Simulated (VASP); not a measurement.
# Co (Fd-3m) in VASP: a series of runs, part 2 of 2

VASP 6.6.1. Earlier steps stand in the parts before.

### Step 3. Single point, LDA, non-collinear spin, typed start, spin-orbit coupling

This run uses another cell than the first one, of 13.74 Å³/atom.

Contents of INCAR:

```
PREC     = Accurate       # precision mode
ENCUT    = 600            # plane-wave cutoff, eV
EDIFF    = 1E-6           # SCF threshold, eV
ISMEAR   = -1             # smearing method
SIGMA    = 0.05           # smearing width, eV
LREAL    = F              # projectors in reciprocal space
LASPH    = T              # aspherical terms in the spheres
NELM     = 200            # most SCF steps
ALGO     = Normal         # electronic algorithm
ISIF     = 2              # what is computed and relaxed
LWAVE    = F              # write WAVECAR
LCHARG   = F              # write CHGCAR
MAGMOM   = 0 0 1.7 0 0 1.7 # initial moments
LORBIT   = 11             # projections on sites
LSORBIT  = T              # spin-orbit coupling
GGA_COMPAT= F            
LORBMOM  = T            
LMAXMIX  = 4              # l up to which the mixer works
GGA      = CA             # functional
NBANDS   = 30             # bands
```

Contents of KPOINTS:

```
Automatic mesh
0
Gamma
  11 11 11
```

Contents of POSCAR:

```
Co
1.0
    0.0000000000      2.3949781306      2.3949781306
    2.3949781306      0.0000000000      2.3949781306
    2.3949781306      2.3949781306      0.0000000000
Co
2
Direct
    0.1250000000      0.1250000000      0.1250000000
    0.8750000000      0.8750000000      0.8750000000
```

Potentials or basis: VASP PAW LDA potentials, release 64 (Co).

Command:

```sh
$ cat potpaw_LDA.64/Co/POTCAR > POTCAR
$ mpirun -np 1 vasp_ncl > vasp.out
```

OUTCAR:

```text
PREC = Accurate
   ENCUT = 600
   EDIFF = 1E-6
   ISMEAR = -1
   LREAL = F
   LASPH = T
   NELM = 200
   ISIF = 2
   LORBIT = 11
   LSORBIT = T
   GGA = CA

 ion  position               nearest neighbor table
   1  0.125  0.125  0.125-   2 2.07   2 2.07   2 2.07   2 2.07
   2  0.875  0.875  0.875-   1 2.07   1 2.07   1 2.07   1 2.07

  LATTYP: Found a face centered cubic cell.
 ALAT       =     4.7899562612

  Lattice vectors:

 A1 = (   0.0000000000,   2.3949781306,   2.3949781306)
 A2 = (   2.3949781306,   0.0000000000,   2.3949781306)
 A3 = (   2.3949781306,   2.3949781306,   0.0000000000)

Analysis of symmetry for initial positions (statically):
=====================================================================
 Subroutine PRICEL returns:
 Original cell was already a primitive cell.

 Routine SETGRP: Setting up the symmetry group for a
 face centered cubic supercell.

 Subroutine GETGRP returns: Found 48 space group operations
 (whereof 12 operations were pure point group operations)
 out of a pool of 48 trial point group operations.

The static configuration has the point symmetry D_3d.
 The point group associated with its full space group is O_h .

Analysis of symmetry for dynamics (positions and initial velocities):
=====================================================================
 Subroutine PRICEL returns:
 Original cell was already a primitive cell.

 Routine SETGRP: Setting up the symmetry group for a
 face centered cubic supercell.

 Subroutine GETGRP returns: Found 48 space group operations
 (whereof 12 operations were pure point group operations)
 out of a pool of 48 trial point group operations.

The dynamic configuration has the point symmetry D_3d.
 The point group associated with its full space group is O_h .

Analysis of structural, dynamic, and magnetic symmetry:
[... 1002 lines left out ...]
            0.000  -0.000  -0.000

 orbital moment (y)

 # of ion     p       d       tot
 ----------------------------------------
  1        -0.000   0.000   0.000
  2        -0.000   0.000   0.000
 ----------------------------------------
           -0.000   0.000   0.000

 orbital moment (z)

 # of ion     p       d       tot
 ----------------------------------------
  1        -0.000   0.001   0.001
  2        -0.000   0.001   0.001
 ----------------------------------------
           -0.000   0.002   0.002

 Spin-Orbit-Coupling matrix elements

 Ion:    1  E_soc:     -0.0154161
 l=   1
     0.0000000    -0.0003831    -0.0003831
    -0.0003831     0.0000000    -0.0003831
    -0.0003831    -0.0003831     0.0000000
 l=   2
     0.0000000    -0.0003947     0.0000000    -0.0003947    -0.0017922
    -0.0003947     0.0000000    -0.0013435    -0.0003943    -0.0004478
     0.0000000    -0.0013435     0.0000000    -0.0013435     0.0000000
    -0.0003947    -0.0003943    -0.0013435     0.0000000    -0.0004478
    -0.0017922    -0.0004478     0.0000000    -0.0004478     0.0000000
 l=   3
     0.0000000     0.0000000     0.0000000     0.0000000     0.0000000     0.0000000     0.0000000
     0.0000000     0.0000000     0.0000000     0.0000000     0.0000000     0.0000000     0.0000000
     0.0000000     0.0000000     0.0000000     0.0000000     0.0000000     0.0000000     0.0000000
     0.0000000     0.0000000     0.0000000     0.0000000     0.0000000     0.0000000     0.0000000
     0.0000000     0.0000000     0.0000000     0.0000000     0.0000000     0.0000000     0.0000000
     0.0000000     0.0000000     0.0000000     0.0000000     0.0000000     0.0000000     0.0000000
     0.0000000     0.0000000     0.0000000     0.0000000     0.0000000     0.0000000     0.0000000

 Ion:    2  E_soc:     -0.0154161
 l=   1
     0.0000000    -0.0003831    -0.0003831
    -0.0003831     0.0000000    -0.0003831
    -0.0003831    -0.0003831     0.0000000
 l=   2
     0.0000000    -0.0003947     0.0000000    -0.0003947    -0.0017922
    -0.0003947     0.0000000    -0.0013435    -0.0003943    -0.0004478
     0.0000000    -0.0013435     0.0000000    -0.0013435     0.0000000
    -0.0003947    -0.0003943    -0.0013435     0.0000000    -0.0004478
    -0.0017922    -0.0004478     0.0000000    -0.0004478     0.0000000
 l=   3
     0.0000000     0.0000000     0.0000000     0.0000000     0.0000000     0.0000000     0.0000000
     0.0000000     0.0000000     0.0000000     0.0000000     0.0000000     0.0000000     0.0000000
     0.0000000     0.0000000     0.0000000     0.0000000     0.0000000     0.0000000     0.0000000
     0.0000000     0.0000000     0.0000000     0.0000000     0.0000000     0.0000000     0.0000000
     0.0000000     0.0000000     0.0000000     0.0000000     0.0000000     0.0000000     0.0000000
     0.0000000     0.0000000     0.0000000     0.0000000     0.0000000     0.0000000     0.0000000
     0.0000000     0.0000000     0.0000000     0.0000000     0.0000000     0.0000000     0.0000000

 total charge

# of ion       s       p       d       tot
------------------------------------------
    1        0.584   0.458   7.427   8.470
    2        0.584   0.458   7.427   8.470
--------------------------------------------------
tot          1.169   0.917  14.854  16.940

 magnetization (x)

# of ion       s       p       d       tot
------------------------------------------
    1       -0.000   0.000   0.000  -0.000
    2       -0.000   0.000   0.000  -0.000
--------------------------------------------------
tot         -0.000   0.000   0.000  -0.000

 magnetization (y)

# of ion       s       p       d       tot
------------------------------------------
    1        0.000   0.000   0.000   0.000
    2        0.000   0.000   0.000   0.000
--------------------------------------------------
tot          0.000   0.000   0.000   0.000

 magnetization (z)

# of ion       s       p       d       tot
------------------------------------------
    1       -0.001   0.000   0.033   0.033
    2       -0.001   0.000   0.033   0.033
--------------------------------------------------
tot         -0.001   0.000   0.066   0.065
```

OSZICAR:

```text
N       E                     dE             d eps       ncg     rms          rms(c)
DAV:   1     0.128532239566E+03    0.12853E+03   -0.86157E+03 11168   0.172E+03
DAV:   2    -0.644558185949E+01   -0.13498E+03   -0.12537E+03 11178   0.318E+02
DAV:   3    -0.147442281036E+02   -0.82986E+01   -0.78363E+01 12270   0.109E+02
DAV:   4    -0.148788726421E+02   -0.13464E+00   -0.13451E+00 12406   0.137E+01
DAV:   5    -0.148848491406E+02   -0.59765E-02   -0.59762E-02 16726   0.214E+00    0.134E+01
DAV:   6    -0.141406292967E+02    0.74422E+00   -0.12241E+01 12432   0.681E+01    0.630E+00
DAV:   7    -0.136120304669E+02    0.52860E+00   -0.27694E+00 12426   0.304E+01    0.312E+00
DAV:   8    -0.136021807015E+02    0.98498E-02   -0.41650E-02 13578   0.311E+00    0.127E+00
DAV:   9    -0.135970698041E+02    0.51109E-02   -0.12122E-02 14348   0.182E+00    0.641E-01
DAV:  10    -0.135975597185E+02   -0.48991E-03   -0.54327E-03 15454   0.102E+00    0.254E-01
DAV:  11    -0.135978785003E+02   -0.31878E-03   -0.42781E-04 12180   0.264E-01    0.233E-01
DAV:  12    -0.135986681713E+02   -0.78967E-03   -0.10846E-03 13054   0.580E-01    0.121E-01
DAV:  13    -0.135991949486E+02   -0.52678E-03   -0.90539E-04 13488   0.598E-01    0.979E-02
DAV:  14    -0.135993877491E+02   -0.19280E-03   -0.32767E-04 14644   0.303E-01    0.640E-02
DAV:  15    -0.135995541513E+02   -0.16640E-03   -0.96361E-04 12862   0.514E-01    0.187E-02
DAV:  16    -0.135995708084E+02   -0.16657E-04   -0.86491E-05 13550   0.118E-01    0.697E-03
DAV:  17    -0.135995666402E+02    0.41682E-05   -0.16611E-05 12276   0.765E-02    0.232E-03
DAV:  18    -0.135995671067E+02   -0.46648E-06   -0.50671E-07  6580   0.124E-02
   1 F= -.13599567E+02 E0= -.13583291E+02  d E =-.325525E-01  mag=    -0.0000     0.0000     0.0656
```

stdout:

```text
POSCAR found type information on POSCAR Co
 POSCAR found :  1 types and       2 ions
 scaLAPACK will be used
 LDA part: xc-table for (Slater(with rela. corr.)+CA(PZ))
 , standard interpolation
 POSCAR, INCAR and KPOINTS ok, starting setup
 FFT: planning ... GRIDC
 FFT: planning ... GRID_SOFT
 FFT: planning ... GRID
 WAVECAR not read
 entering main loop
```

Run time: 11 min. Hardware: 1 thread of AMD EPYC 9755, shared host; peak memory 0.35 GiB.

Results:

* Free energy: -13.5996 eV
* Pressure: -1.8 GPa
* Net moment: 0.07 μB per cell
* Valence electrons inside the program's atomic spheres: Co 8.47

Moments on the atoms (μB; x, y, z):
```
Co  0.00 0.00 0.03
Co  0.00 0.00 0.03
```

### Step 4. Single point, LDA, non-collinear spin, typed start, spin-orbit coupling

This run uses another cell than the first one, of 13.74 Å³/atom.

Contents of INCAR:

```
SYSTEM = Co
PREC = Accurate
ENCUT = 600
EDIFF = 1E-6
ISMEAR = -1
SIGMA = 0.05
LREAL = .False.
LASPH = .True.
NELM = 200
ALGO = Normal
ISIF = 2
LWAVE = .False.
LCHARG = .True.
MAGMOM = 0 0 1.7 0 0 -1.7
LORBIT = 11
LSORBIT = .True.
GGA_COMPAT = .False.
LORBMOM = .True.
LMAXMIX = 4
GGA = CA
LVHAR = .True.
NBANDS = 30
```

Contents of KPOINTS:

```
regular mesh
0
Gamma
  11 11 11
  0 0 0
```

Contents of POSCAR:

```
Co
1.0
    0.0000000000      2.3949782290      2.3949782290
    2.3949782290      0.0000000000      2.3949782290
    2.3949782290      2.3949782290      0.0000000000
Co
2
Direct
    0.1250000000      0.1250000000      0.1250000000
    0.8750000000      0.8750000000      0.8750000000
```

Command:

```sh
$ cat potpaw_LDA.64/Co/POTCAR > POTCAR
$ mpirun -np 1 vasp_ncl > vasp.out
```

It took 13 min on 1 thread of Oxide Virtual Turin-like, shared host; peak memory 0.37 GiB.

The run converged. Its results:

```
Free energy                                           : -13.5995 eV
Pressure                                              : -1.7 GPa
Net moment                                            : 0.00 μB per cell
Valence electrons inside the program's atomic spheres : Co 8.47
```

Moments on the atoms (μB; x, y, z):
```
Co  0.00 0.00 0.00
Co  0.00 0.00 0.00
```
